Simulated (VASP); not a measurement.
The system is LaN.

```
La N
1.0
     0.00000    2.80238    2.80238
     2.80238    0.00000    2.80238
     2.80238    2.80238    0.00000
La N
1 1
Cartesian
  0.0000 0.0000 0.0000
  1.4012 1.4012 1.4012
```

Program: VASP 6.6.1. Alike in all runs: no spin polarisation; cell as given; smearing gaussian 0.01 eV.

Order these runs on this cell by their band gap on the k mesh, lowest first.
A. level LDA; potentials or basis VASP PAW LDA potentials, release 64 (La, N); k mesh 8 × 8 × 8; cutoff (eV) 600
B. level r2SCAN; potentials or basis VASP PAW PBE potentials, release 64 (La, N); k mesh 8 × 8 × 8; cutoff (eV) 660
C. level PBE; potentials or basis VASP PAW PBE potentials, release 64 (La, N); k mesh 6 × 6 × 6; cutoff (eV) 520

A (1.02 eV), C (1.20 eV), B (1.53 eV).

Caveats: the structure was generated, so it needn't be the stable form of LaN; spin-orbit coupling is left out, which moves the levels of the heavy elements; the cell stands under tension (at least some runs).

A k mesh can miss the band edges.

Timing: 3 timed runs behind this (inputs of 2 atoms) took 16 s to 8.3 min of wall time each, on one MPI rank of Intel Xeon (Emerald Rapids) or Intel Xeon 8481C. The hosts were shared, so the times are rough.
